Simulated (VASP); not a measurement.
Write the native input for VASP 6.6.1 that does the following.

| Item | Value |
| --- | --- |
| Task | single point |
| Functional | PBE |
| Potentials or basis | VASP PAW PBE potentials, release 64 (Mg, O) |
| Cutoff | 600 eV |
| k mesh | 9 × 9 × 6 |
| Occupations | gaussian, width 0.05 eV |
| Spin | no spin polarisation |
| Dipole correction | no |
| Further INCAR settings | ALGO = Normal; EDIFF = 1e-06; NBANDS = 16 |

The structure of MgO lies in POSCAR:

```
MgO
1.0
    3.4329000000      0.0000000000      0.0000000000
   -1.7164500000      2.9729786087      0.0000000000
    0.0000000000      0.0000000000      4.1327000000
Mg O
2 2
Direct
    0.6666666667      0.3333333333      0.7500000000
    0.3333333333      0.6666666667      0.2500000000
    0.6666666667      0.3333333333      0.2500000000
    0.3333333333      0.6666666667      0.7500000000
```

One way to write it, as run:

INCAR

```
SYSTEM = MgO
PREC = Accurate
ENCUT = 600
EDIFF = 1E-6
ISMEAR = 0
SIGMA = 0.05
LREAL = .False.
LASPH = .True.
NELM = 120
ALGO = Normal
ISIF = 2
LWAVE = .False.
LCHARG = .False.
GGA = PE
NBANDS = 16
GGA_COMPAT = .False.
```

KPOINTS

```
regular mesh
0
Gamma
  9 9 6
  0 0 0
```

Potentials or basis: VASP PAW PBE potentials, release 64 (Mg, O).

Run with:

```console
$ cat potpaw_PBE.64/Mg/POTCAR potpaw_PBE.64/O/POTCAR > POTCAR
$ mpirun -np 1 vasp_std > vasp.out
```

It gave:

| Quantity | Value |
| --- | --- |
| Pressure | 10.3 GPa |
| Band gap on the k mesh | 3.65 eV |

Caveat: the cell stands under pressure.

Run time: 32 s on 1 thread of Intel Xeon 8259CL, on a shared host, peak memory 0.19 GiB.
